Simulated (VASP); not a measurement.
Wanted: the native input for a VASP 6.6.1 run.

| Property | Result |
| --- | --- |
| Task | single point |
| Functional | PBE |
| Potentials or basis | VASP PAW PBE potentials, release 64 (Si, Cl) |
| Cutoff | 400 eV |
| k mesh | 4 × 8 × 1 |
| Occupations | gaussian, width 0.03 eV |
| Spin | no spin polarisation |
| Dipole correction | yes |
| Further INCAR settings | ALGO = Normal; EDIFF = 1e-06; NBANDS = 52; NELMDL = -8 |

The structure of Si3Cl lies in POSCAR:

```
Si3Cl
1.0
    7.7352697366      0.0000000000      0.0000000000
    0.0000000000      3.8676348683      0.0000000000
    0.0000000000      0.0000000000     24.7058770879
Si Cl
12 4
Direct
   -0.0914295891      0.0000000000      0.3672644516
    0.5914295891      1.0000000000      0.3672644516
    0.5080060731      0.5000000000      0.4163058623
   -0.0080060731      0.5000000000      0.4163058623
    0.2500000000      0.5000000000      0.4708028813
    0.7500000000      0.5000000000      0.4736687297
    0.7500000000      1.0000000000      0.5263312963
    0.2500000000      0.0000000000      0.5291970953
    0.5080060475      0.0000000000      0.5836941161
   -0.0080060475      0.0000000000      0.5836941161
   -0.0914294727      0.5000000000      0.6327356209
    0.5914294727      0.5000000000      0.6327356209
   -0.0045375129      0.5000000000      0.7121375111
    0.5045375129      0.5000000000      0.7121375111
   -0.0045378761      0.0000000000      0.2878624367
    0.5045378761      1.0000000000      0.2878624367
```

One way to write it, as run:

INCAR

```
PREC = Accurate ; ENCUT = 400
EDIFF = 1E-6 ; ISMEAR = 0
SIGMA = 0.03 ; LREAL = False
LASPH = True ; NELM = 120
ALGO = Normal ; ISIF = 2
LWAVE = False ; LCHARG = False
LDIPOL = True ; IDIPOL = 3
DIPOL = 0.5 0.5 0.500 ; GGA = PE
NBANDS = 52 ; GGA_COMPAT = False
NELMDL = -8
```

KPOINTS

```
Automatic mesh
0
Gamma
  4 8 1
```

Potentials or basis: VASP PAW PBE potentials, release 64 (Si, Cl).

Command:

```bash
$ cat potpaw_PBE.64/Si/POTCAR potpaw_PBE.64/Cl/POTCAR > POTCAR
$ mpirun -np 1 vasp_std > vasp.out
```

Results of the run:

| Quantity | Value |
| --- | --- |
| Largest force | 0.046 eV/Å |
| Band gap on the k mesh | 0.93 eV (least direct gap 1.10 eV) |

Run time: 12 min on 1 thread of Oxide Virtual Turin-like Processor, on a shared host, peak memory 0.6 GiB.
